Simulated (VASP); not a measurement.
# PbS (Fm-3m) in VASP: a series of runs

Runs on PbS. Level: PBE. Tasks: relaxation of cell and atoms.

Program: VASP 6.6.1. These are calculated values, not measurements. Logs are shortened: lines on timing, memory, paths and dates and some standing lists are left out, and cuts for length are marked.

### 1 The cell of the first run

It takes space group Fm-3m (No. 225, cubic). Conventional cell: a = 5.897 Å, b = 5.897 Å, c = 5.897 Å, α = 90.00°, β = 90.00°, γ = 90.00°. Within 3.9 Å of Pb (site symmetry m-3m) lie 6 S at 2.95 Å. Within 3.9 Å of S (site symmetry m-3m) lie 6 Pb at 2.95 Å.

### 2 Relaxation of cell and atoms, PBE

Input file INCAR:

```
ALGO = Normal ; EDIFF = 1E-7
EDIFFG = -0.01 ; ENCUT = 500
GGA = PE ; GGA_COMPAT = F
IBRION = 2 ; ISIF = 3
ISMEAR = -1 ; LASPH = T
LCHARG = F ; LREAL = F
LWAVE = F ; NELM = 120
NELMIN = 4 ; NSW = 60
PREC = Accurate ; SIGMA = 0.1
```

Input file KPOINTS:

```
k-points
0
Gamma
  5 5 5
```

Input file POSCAR:

```
PbS
1.0
    0.0000000000      2.9484970000      2.9484970000
    2.9484970000      0.0000000000      2.9484970000
    2.9484970000      2.9484970000      0.0000000000
Pb S
1 1
Direct
    0.0000000000      0.0000000000      0.0000000000
    0.5000000000      0.5000000000      0.5000000000
```

Potentials or basis: VASP PAW PBE potentials, release 64 (Pb_d, S).

Launch:

```bash
> cat potpaw_PBE.64/Pb_d/POTCAR potpaw_PBE.64/S/POTCAR > POTCAR
> mpirun -np 1 vasp_std > vasp.out
```

OUTCAR:

```text
EDIFF = 1E-7
   EDIFFG = -0.01
   ENCUT = 500
   GGA = PE
   IBRION = 2
   ISIF = 3
   ISMEAR = -1
   LASPH = T
   LREAL = F
   NELM = 120
   NELMIN = 4
   NSW = 60
   PREC = Accurate

 ion  position               nearest neighbor table
   1  0.000  0.000  0.000-   2 2.95   2 2.95   2 2.95   2 2.95   2 2.95   2 2.95
   2  0.500  0.500  0.500-   1 2.95   1 2.95   1 2.95   1 2.95   1 2.95   1 2.95

  LATTYP: Found a face centered cubic cell.
 ALAT       =     5.8969940000

  Lattice vectors:

 A1 = (   0.0000000000,   2.9484970000,   2.9484970000)
 A2 = (   2.9484970000,   0.0000000000,   2.9484970000)
 A3 = (   2.9484970000,   2.9484970000,   0.0000000000)

Analysis of symmetry for initial positions (statically):
=====================================================================
 Subroutine PRICEL returns:
 Original cell was already a primitive cell.

 Routine SETGRP: Setting up the symmetry group for a
 face centered cubic supercell.

 Subroutine GETGRP returns: Found 48 space group operations
 (whereof 48 operations were pure point group operations)
 out of a pool of 48 trial point group operations.

The static configuration has the point symmetry O_h .

Analysis of symmetry for dynamics (positions and initial velocities):
=====================================================================
 Subroutine PRICEL returns:
 Original cell was already a primitive cell.

 Routine SETGRP: Setting up the symmetry group for a
 face centered cubic supercell.

 Subroutine GETGRP returns: Found 48 space group operations
 (whereof 48 operations were pure point group operations)
 out of a pool of 48 trial point group operations.

The dynamic configuration has the point symmetry O_h .

 Subroutine INISYM returns: Found 48 space group operations
 (whereof 48 operations are pure point group operations),
 and found     1 'primitive' translations

----------------------------------------------------------------------------------------

                                     Primitive cell

  volume of cell :      51.2663

  direct lattice vectors                    reciprocal lattice vectors
     0.000000000  2.948497000  2.948497000    -0.169577924  0.169577924  0.169577924
     2.948497000  0.000000000  2.948497000     0.169577924 -0.169577924  0.169577924
     2.948497000  2.948497000  0.000000000     0.169577924  0.169577924 -0.169577924

  length of vectors
     4.169804446  4.169804446  4.169804446     0.293717580  0.293717580  0.293717580

  position of ions in fractional coordinates (direct lattice)
     0.000000000  0.000000000  0.000000000
     0.500000000  0.500000000  0.500000000

  ion indices of the primitive-cell ions
   primitive index   ion index
                 1           1
                 2           2

----------------------------------------------------------------------------------------

 KPOINTS: k-points

Automatic generation of k-mesh.
 Grid dimensions read from file:
 generate k-points for:    5    5    5

 Generating k-lattice:

  Cartesian coordinates                     Fractional coordinates (reciprocal lattice)
    -0.033915585  0.033915585  0.033915585     0.200000000  0.000000000  0.000000000
     0.033915585 -0.033915585  0.033915585     0.000000000  0.200000000  0.000000000
     0.033915585  0.033915585 -0.033915585     0.000000000  0.000000000  0.200000000

  Length of vectors
     0.058743516  0.058743516  0.058743516

  Shift w.r.t. Gamma in fractional coordinates (k-lattice)
     0.000000000  0.000000000  0.000000000

 Subroutine IBZKPT returns following result:
 ===========================================

 Found     10 irreducible k-points:

 Following reciprocal coordinates:
            Coordinates               Weight
  0.000000  0.000000  0.000000      1.000000
  0.200000  0.000000  0.000000      8.000000
  0.400000  0.000000  0.000000      8.000000
  0.200000  0.200000  0.000000      6.000000
  0.400000  0.200000  0.000000     24.000000
 -0.400000  0.200000  0.000000     24.000000
 -0.200000  0.200000  0.000000     12.000000
  0.400000  0.400000  0.000000      6.000000
 -0.400000  0.400000  0.000000     12.000000
 -0.400000  0.400000  0.200000     24.000000
   k-points           NKPTS =     10   k-points in BZ     NKDIM =     10   number of bands    NBANDS=     14
   number of dos      NEDOS =    301   number of ions     NIONS =      2
   total plane-waves  NPLWV =  27000
   dimension x,y,z NGX =    30 NGY =   30 NGZ =   30
   dimension x,y,z NGXF=    60 NGYF=   60 NGZF=   60
   ions per type =               1   1
   NGX,Y,Z   is equivalent  to a cutoff of  11.96, 11.96, 11.96 a.u.
   NGXF,Y,Z  is equivalent  to a cutoff of  23.92, 23.92, 23.92 a.u.
 SYSTEM =  unknown system
   PREC   = accura    normal or accurate (medium, high low for compatibility)
   ISTART =      0    job   : 0-new  1-cont  2-samecut
   ICHARG =      2    charge: 1-file 2-atom 10-const
   ISPIN  =      1    spin polarized calculation?
   LNONCOLLINEAR =      F non collinear calculations
   LSORBIT =      F    spin-orbit coupling
   LASPH  =      T    aspherical Exc in radial PAW
   ENCUT  =  500.0 eV  36.75 Ry    6.06 a.u.   7.60  7.60  7.60*2*pi/ulx,y,z
   NELM   =    120;   NELMIN=  4; NELMDL= -5     # of ELM steps
   EDIFF  = 0.1E-06   stopping-criterion for ELM
   LREAL  =      F    real-space projection
   EDIFFG = -.1E-01   stopping-criterion for IOM
   NSW    =     60    number of steps for IOM
   IBRION =      2    ionic relax: 0-MD 1-quasi-New 2-CG
   NFREE  =      1    steps in history (QN), initial steepest desc. (CG)
   ISIF   =      3    stress and relaxation
   ISYM   =      2    0-nonsym 1-usesym 2-fastsym
   POTIM  = 0.5000    time-step for ionic-motion
   TEBEG  =    0.0;   TEEND  =   0.0 temperature during run
   PSTRESS=    0.0 pullay stress
   NELECT =      20.0000    total number of electrons
   NUPDOWN=      -1.0000    fix difference up-down
   EMIN   =  10.00;   EMAX   =-10.00  energy-range for DOS
   EFERMI =   0.00;   METHOD = LEGACY
   ISMEAR =    -1;   SIGMA  =   0.10  broadening in eV -4-tet -1-fermi 0-gaus
   EFERMI_NEDOS =   21; number of points for ismear=-14 and -15
   IALGO  =     38    algorithm
   IMIX   =      4    mixing-type and parameters
     AMIX     =   0.40;   BMIX     =  1.00
     AMIX_MAG =   1.60;   BMIX_MAG =  1.00
  volume/ion in A,a.u.               =      25.63       172.98
  Fermi-wavevector in a.u.,A,eV,Ry     =   1.196210  2.260509 19.468830  1.430919
  Thomas-Fermi vector in A             =   2.332156
   LORBIT       =      0    0 simple, 1 ext, 2 COOP (PROOUT), +10 PAW based schemes
   GGA     = PE    functional components
   LHFCALC =     F    Hartree Fock is set to
   AEXX    =    0.0000 exact exchange contribution
   IVDW    =     0    specifies the selected vdW correction
   LEPSILON=     F    determine dielectric tensor
   LRPA    =     F    only Hartree local field effects (RPA)
 conjugate gradient relaxation of ions
 non-spin polarized calculation
  energy-cutoff  :      500.00
  volume of cell :       51.27
 maximum number of plane-waves:      1326
 NGX is ok and might be reduce to    30

--------------------------------------- Ionic step        1  -------------------------------------------

 number of electron      20.0000005 magnetization

 Free energy of the ion-electron system (eV)
  ---------------------------------------------------
  ext. energy  EPLUGINS =         0.00000000
  ---------------------------------------------------
  free energy    TOTEN  =        -8.75399308 eV

  energy without entropy =       -8.75361987  energy(sigma->0) =       -8.75380648

------------------------ aborting loop because EDIFF is reached ----------------------------------------

  FORCE on cell =-STRESS in cart. coord.  units (eV):
  Direction    XX          YY          ZZ          XY          YZ          ZX
  --------------------------------------------------------------------------------------
  -------------------------------------------------------------------------------------
  Total        0.9833089      0.9833089      0.9833089     -0.0000000     -0.0000000     -0.0000000
  in kB       30.7304183     30.7304183     30.7304183     -0.0000000     -0.0000000     -0.0000000
  external PRESSURE =      30.7304183 kB  Pullay stress =       0.0000000 kB

 VOLUME and BASIS-vectors are now :
 -----------------------------------------------------------------------------
  energy-cutoff  :      500.00
  volume of cell :       51.27
      direct lattice vectors                 reciprocal lattice vectors
     0.000000000  2.948497000  2.948497000    -0.169577924  0.169577924  0.169577924
     2.948497000  0.000000000  2.948497000     0.169577924 -0.169577924  0.169577924
     2.948497000  2.948497000  0.000000000     0.169577924  0.169577924 -0.169577924

 POSITION                                       TOTAL-FORCE (eV/Angst)
 -----------------------------------------------------------------------------------
      0.00000      0.00000      0.00000        -0.000000      0.000000     -0.000000
      2.94850      2.94850      2.94850         0.000000     -0.000000      0.000000
 -----------------------------------------------------------------------------------
    total drift:                               -0.000000      0.000000      0.000000

  FREE ENERGIE OF THE ION-ELECTRON SYSTEM (eV)
  ---------------------------------------------------
  free  energy   TOTEN  =        -8.7539930827 eV
[... 17 lines left out ...]
 VOLUME and BASIS-vectors are now :
 -----------------------------------------------------------------------------
  energy-cutoff  :      500.00
  volume of cell :       55.00
      direct lattice vectors                 reciprocal lattice vectors
     0.000000000  3.018431559  3.018431559    -0.165648944  0.165648944  0.165648944
     3.018431559 -0.000000000  3.018431559     0.165648944 -0.165648944  0.165648944
     3.018431559  3.018431559 -0.000000000     0.165648944  0.165648944 -0.165648944

 POSITION                                       TOTAL-FORCE (eV/Angst)
 -----------------------------------------------------------------------------------
      6.03686      3.01843      3.01843         0.000000      0.000000      0.000000
      3.01843      3.01843      3.01843        -0.000000      0.000000     -0.000000
 -----------------------------------------------------------------------------------
    total drift:                                0.000000      0.000000      0.000000

  FREE ENERGIE OF THE ION-ELECTRON SYSTEM (eV)
  ---------------------------------------------------
  free  energy   TOTEN  =        -8.7762745462 eV

  energy  without entropy=       -8.7759857404  energy(sigma->0) =       -8.77613014

--------------------------------------- Ionic step        3  -------------------------------------------

 number of electron      20.0000002 magnetization

 Free energy of the ion-electron system (eV)
  ---------------------------------------------------
  ext. energy  EPLUGINS =         0.00000000
  ---------------------------------------------------
  free energy    TOTEN  =        -8.77913318 eV

  energy without entropy =       -8.77882586  energy(sigma->0) =       -8.77897952

 E-fermi :   5.6632     XC(G=0):  -9.5241

 val. band max:        4.9788703186   @ k =   0.4000   0.0000   0.0000
 cond. band min:       6.3137494697   @ k =   0.4000   0.0000   0.0000
 fundamental gap:      1.3348791512
 Fermi energy:         5.6631897058

 k-point     1 :       0.0000    0.0000    0.0000
  band No.  band energies     occupation
      1     -11.4030      2.00000
      2     -11.4030      2.00000
      3     -11.4030      2.00000
      4     -11.3860      2.00000
      5     -11.3860      2.00000
      6      -7.9238      2.00000
      7      -0.7294      2.00000
      8       3.3642      2.00000
      9       3.3642      2.00000
     10       3.3642      2.00000
     11      10.4811      0.00000
     12      10.4811      0.00000
     13      10.4811      0.00000
     14      12.1878      0.00000

 k-point     2 :       0.2000    0.0000    0.0000
  band No.  band energies     occupation
      1     -11.4014      2.00000
      2     -11.4010      2.00000
      3     -11.4010      2.00000
      4     -11.3833      2.00000
      5     -11.3833      2.00000
      6      -7.6115      2.00000
      7      -1.6318      2.00000
      8       3.4621      2.00000
      9       3.4621      2.00000
     10       4.0054      2.00000
     11       8.3401      0.00000
     12       9.0558      0.00000
     13       9.0558      0.00000
     14      12.1376      0.00000
[... 147 lines left out ...]
 VOLUME and BASIS-vectors are now :
 -----------------------------------------------------------------------------
  energy-cutoff  :      500.00
  volume of cell :       54.01
      direct lattice vectors                 reciprocal lattice vectors
     0.000000000  3.000168599  3.000168599    -0.166657301  0.166657301  0.166657301
     3.000168599 -0.000000000  3.000168599     0.166657301 -0.166657301  0.166657301
     3.000168599  3.000168599 -0.000000000     0.166657301  0.166657301 -0.166657301

 POSITION                                       TOTAL-FORCE (eV/Angst)
 -----------------------------------------------------------------------------------
      0.00000      0.00000      0.00000         0.000000     -0.000000      0.000000
      3.00017      3.00017      3.00017        -0.000000      0.000000     -0.000000
 -----------------------------------------------------------------------------------
    total drift:                               -0.000000      0.000000      0.000000

  FREE ENERGIE OF THE ION-ELECTRON SYSTEM (eV)
  ---------------------------------------------------
  free  energy   TOTEN  =        -8.7791331844 eV

  energy  without entropy=       -8.7788258587  energy(sigma->0) =       -8.77897952

 reached required accuracy - stopping structural energy minimisation
```

Wall time 21 s (1 thread of Intel Xeon 8481C, shared host); peak memory 0.17 GiB.

Results:

```yaml
Free_energy: -8.7791 eV
Relaxed_volume: 27.00 Å³/atom
Relaxed_cell: a = 4.243 Å, b = 4.243 Å, c = 4.243 Å, α = 60.00°, β = 60.00°, γ = 60.00°
Space_group_after_relaxing_to_0.1_Å: Fm-3m (No. 225)
Energy_gained_by_relaxing: 12.6 meV/atom
Ionic_steps: 3
Pressure_after_relaxing: 0.0 GPa
```

The path:
| step | energy change (eV) | largest force (eV/Å) | pressure (GPa) | volume (Å³) |
| --- | --- | --- | --- | --- |
| 1 | 0.0000 | 0.0000 | 3.07 | 51.27 |
| 2 | -0.0223 | 0.0000 | -0.91 | 55.00 |
| 3 | -0.0251 | 0.0000 | 0.01 | 54.01 |

Final structure:
```
CELL_PARAMETERS angstrom
0.00000 3.00017 3.00017
3.00017 0.00000 3.00017
3.00017 3.00017 0.00000
ATOMIC_POSITIONS crystal
Pb 0.00000 0.00000 0.00000
S 0.50000 0.50000 0.50000
```

Levels at points of the mesh, in eV from the Fermi level:
| k point | band 7 | band 8 | band 9 | band 10 | band 11 | band 12 | band 13 | band 14 |
| --- | --- | --- | --- | --- | --- | --- | --- | --- |
| (0.00, 0.00, 0.00) | -6.39 | -2.30 | -2.30 | -2.30 | 4.82 | 4.82 | 4.82 | 6.52 |

Caveat: this odd mesh misses L, so gap, dielectric constants and Born charges aren't listed; spin-orbit coupling is left out, which moves the levels of the heavy elements.

### 3 Relaxation of cell and atoms, PBE

Input file INCAR:

```
SYSTEM = PbS
PREC = Accurate
ENCUT = 500
EDIFF = 1E-7
ISMEAR = 1
SIGMA = 0.01
LREAL = .FALSE.
LASPH = .TRUE.
NELM = 120
ALGO = Normal
ISIF = 3
LWAVE = .FALSE.
LCHARG = .FALSE.
GGA = PE
IBRION = 2
NSW = 60
EDIFFG = -0.01
ISYM = 0
GGA_COMPAT = .FALSE.
NELMIN = 4
```

Input file KPOINTS:

```
Automatic mesh
0
Gamma
  5 5 5
  0.5 0.5 0.5
```

POSCAR is that of step 2.

Potentials or basis: VASP PAW PBE potentials, release 64 (Pb_d, S).

Launch:

```bash
> cat potpaw_PBE.64/Pb_d/POTCAR potpaw_PBE.64/S/POTCAR > POTCAR
> mpirun -np 1 vasp_std > vasp.out
```

Wall time 11 min (1 thread of Intel Xeon (Emerald Rapids), shared host); peak memory 0.31 GiB.

Results (log left out):

```
Free energy                           : -8.7653 eV
Relaxed volume                        : 27.10 Å³/atom
Relaxed cell                          : a = 4.248 Å, b = 4.248 Å, c = 4.248 Å, α = 60.00°, β = 60.00°, γ = 60.00°
Space group after relaxing (to 0.1 Å) : Fm-3m (No. 225)
Energy gained by relaxing             : 14.6 meV/atom
Ionic steps                           : 3
Pressure after relaxing               : 0.0 GPa
Band gap on the k mesh                : 0.50 eV
```

The path:
| step | energy change (eV) | largest force (eV/Å) | pressure (GPa) | volume (Å³) |
| --- | --- | --- | --- | --- |
| 1 | 0.0000 | 0.0000 | 3.33 | 51.27 |
| 2 | -0.0255 | 0.0000 | -1.03 | 55.33 |
| 3 | -0.0291 | 0.0000 | 0.01 | 54.21 |

Final structure:
```
Pb S
1.0
     0.00000    3.00380    3.00380
     3.00380    0.00000    3.00380
     3.00380    3.00380    0.00000
Pb S
1 1
Direct
  0.00000 0.00000 0.00000
  0.50000 0.50000 0.50000
```

Levels at points of the mesh, in eV from the valence-band top:
| k point | band 7 | band 8 | band 9 | band 10 | band 11 | band 12 | band 13 | band 14 |
| --- | --- | --- | --- | --- | --- | --- | --- | --- |
| (0.50, 0.50, 0.50) | -8.59 | -1.58 | -1.58 | 0.00 | 0.50 | 2.08 | 2.08 | 8.65 |
| (0.50, 0.00, 0.00) | -8.59 | -1.58 | -1.58 | 0.00 | 0.50 | 2.08 | 2.08 | 8.65 |
| (0.00, 0.00, 0.50) | -8.59 | -1.58 | -1.58 | 0.00 | 0.50 | 2.08 | 2.08 | 8.65 |
| (0.00, 0.50, 0.00) | -8.59 | -1.58 | -1.58 | 0.00 | 0.50 | 2.08 | 2.08 | 8.65 |

Caveat: spin-orbit coupling is left out, which moves the levels of the heavy elements; a shifted mesh leaves out Γ, where band edges can lie. A k mesh can miss the band edges.
